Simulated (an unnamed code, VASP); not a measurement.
Cu: VASP beside the unnamed code

File INCAR:

```
PREC = Accurate ; ENCUT = 520
EDIFF = 1E-7 ; ISMEAR = -1
SIGMA = 0.05 ; LREAL = F
LASPH = T ; NELM = 100
ALGO = Normal ; ISIF = 2
LWAVE = F ; LCHARG = T
LDIPOL = T ; IDIPOL = 3
DIPOL = 0.5 0.5 0.500 ; GGA = PE
LELF = T ; LVHAR = T
LVACPOTAV = T ; NBANDS = 36
```

KPOINTS

```
regular mesh
0
Gamma
  16 11 1
```

File POSCAR:

```
Cu
1.0
    2.5664536728      0.0000000000      0.0000000000
    0.0000000000      3.6295135912      0.0000000000
    0.0000000000      0.0000000000     26.9627000000
Cu
5
Direct
    0.0000000000      0.0000000000      0.4079704982
    0.5000000000      0.5000000000      0.4511598230
    0.0000000000      0.0000000000      0.5000000002
    0.5000000000      0.5000000000      0.5488401775
    0.0000000000      0.0000000000      0.5920295018
```

Input for the unnamed code:

```yaml
crystal:
  lattice:
    - [2.5664536728, 0.0, 0.0]
    - [0.0, 3.6295135912, 0.0]
    - [0.0, 0.0, 26.9627]
  atoms:
    - { symbol: Cu, position: [0.0, 0.0, 0.4079704982] }
    - { symbol: Cu, position: [0.5, 0.5, 0.451159823] }
    - { symbol: Cu, position: [0.0, 0.0, 0.5000000002] }
    - { symbol: Cu, position: [0.5, 0.5, 0.5488401775] }
    - { symbol: Cu, position: [0.0, 0.0, 0.5920295018] }
kpoints:
  mp_grid: { grid: [16, 11, 1] }
scf:
  occupations: { method: fermi_dirac, width: 0.05 }
hamiltonian:
  xc: pbe
  pseudopotentials: { kind: paw }
output:
  forces: true
  stress: true
  eigenvalues: true
efield:
  axis: 3
  amplitude: 0
  dipole_correction: true
```

Alike in both runs: task single point; functional PBE; k mesh 16 × 11 × 1; occupations fermi-dirac, width 0.05 eV; no spin polarisation.

|  | VASP | unnamed code |
| --- | --- | --- |
| version | VASP 6.6.1 | unnamed code |
| potentials or method | VASP PAW PBE potentials, release 64 (Cu) | PAW with the unnamed code's default frozen-core files, scalar-relativistic |
| plane-wave cutoff (eV) | 520 | 420 |
| valence electrons in the cell | 55 | 95 |

VASP gave:

| Property | Result |
| --- | --- |
| rms of the force components (eV/Å) | 0.013 |

Q: What did the unnamed code give for the same quantities?

A: rms of the force components (eV/Å): 0.003.

Atom by atom the forces differ by 0.010 eV/Å (rms over components). The functional is the same, so the differences come from potentials, cutoffs and numerics. VASP's potentials hold 55 valence electrons a cell and the unnamed code's 95, so a difference there can come from the potentials and not from the codes.

Time and hardware:

- unnamed code: 25 s of wall time on 2 threads of an Intel Xeon 6975P-C (Granite Rapids), started by `dft run input.yaml --threads 2 --pin off --max-ram 4096MiB --backend cpu --events-out ev --progress --plain --runs-dir out`.

Each time is that of a single run on a shared host, so it is rough. A time includes anything else that the run computed. The unnamed code was a development build. These times show the scale of the cost.
